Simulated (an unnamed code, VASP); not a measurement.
**One calculation of Fe, two programs**

```
CELL_PARAMETERS angstrom
0.00000 1.77642 1.77642
1.77642 0.00000 1.77642
1.77642 1.77642 0.00000
ATOMIC_POSITIONS crystal
Fe 0.00000 0.00000 0.00000
```

Alike in both runs: task single point; functional r2SCAN; k mesh 17 × 17 × 17; occupations fermi-dirac, width 0.05 eV; collinear spin.

|  | VASP | unnamed code |
| --- | --- | --- |
| version | VASP 6.6.1 | unnamed code |
| potentials or method | VASP PAW PBE potentials, release 64 (Fe) | plane waves (500 eV) with PAW, scalar-relativistic |
| plane-wave cutoff (eV) | 600 | 500 |
| valence electrons in the cell | 8 | 16 |

```csv
,VASP,unnamed code,unnamed code less VASP
pressure (GPa),14.7,15.2,+0.50
net moment per atom (μB),2.70,2.71,+0.004
size of the moment on the site where the two differ most (μB),2.74,2.81,+0.077
```

VASP's potentials were made for PBE, not for r2SCAN. Site moments also hang on the region over which each program counts them. VASP's potentials hold 8 valence electrons a cell and the unnamed code's 16, so a difference there can come from the potentials and not from the codes. The unnamed code's warnings: stability check not made.

Cost of the runs:

|  | VASP | unnamed code |
| --- | --- | --- |
| wall time | not given | 17 s |
| run on | 4 cores (one MPI rank each) | 1 thread |
| processor | Intel Xeon Platinum 8275CL (Skylake/Cascade Lake) | Intel Xeon Platinum 8259CL (Skylake/Cascade Lake) |
| launch command | `mpirun -np 4 vasp_std > vasp.out` | `dft run input.yaml --threads 1 --pin off --max-ram 3584MiB --backend cpu --events-out ev --progress --plain --runs-dir out` |

Each run was timed once on a shared host, so it is rough. A time includes anything else that the run computed. The unnamed code was a development build.
